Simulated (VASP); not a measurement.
Crystal: Pb3Se.

```
Pb Se
1.0
     8.59958    0.00000    0.00000
    -4.29979    7.44746    0.00000
     0.00000    0.00000    5.69025
Pb Se
6 2
Direct
  0.40899 0.20450 0.50000
  0.79550 0.20450 0.50000
  0.20450 0.40899 0.50000
  0.79550 0.59101 0.50000
  0.20450 0.79550 0.50000
  0.59101 0.79550 0.50000
  0.00000 0.00000 0.24895
  0.00000 0.00000 0.75105
```

The cell was generated, and may not be a known phase.

| Property | Result |
| --- | --- |
| Program | VASP 6.6.1 |
| Task | relaxation of cell and atoms |
| Functional | PBE |
| Potentials or basis | VASP PAW PBE potentials, release 64 (Pb_d, Se) |
| Cutoff | 600 eV |
| k mesh | 3 × 3 × 4 |
| Occupations | gaussian, width 0.1 eV |
| Spin | no spin polarisation |

At the start: pressure -0.2 GPa; volume 45.55 Å³/atom.

Question: How do energy, volume and symmetry change on relaxing?

Answer: Over 7 steps the energy falls by 18.1 meV/atom and the volume is 43.55 Å³/atom (-4.4 %); space group P6/mmm (No. 191, to 0.1 Å) before and after.

The path:
```csv
step,energy change (eV),largest force (eV/Å),pressure (GPa),volume (Å³)
1,0.0000,0.2878,-0.16,364.43
2,-0.0941,0.1231,-0.55,361.92
3,-0.1161,0.0654,-0.75,360.13
4,-0.1440,0.0638,0.08,346.82
5,-0.1444,0.0481,-0.01,348.23
6,-0.1444,0.0454,-0.03,348.47
7,-0.1447,0.0156,-0.01,348.41
```

Final structure:
```
Pb Se
1.0
     8.63694    0.00000    0.00000
    -4.31847    7.47981    0.00000
     0.00000    0.00000    5.39305
Pb Se
6 2
Cartesian
  2.6750 1.5444 2.6965
  5.9620 1.5444 2.6965
  0.0000 3.0888 2.6965
  4.3185 4.3910 2.6965
  -1.6435 5.9354 2.6965
  1.6435 5.9354 2.6965
  0.0000 0.0000 1.3530
  0.0000 0.0000 4.0401
```

Timing: the PBE cell relaxation behind this (8 atoms in its input) took 31 min (wall time) on one MPI rank of Intel Xeon 6975P-C (Granite Rapids). The command was `mpirun -np 1 vasp_std > vasp.out`. The host was shared with other jobs, which can slow a run.
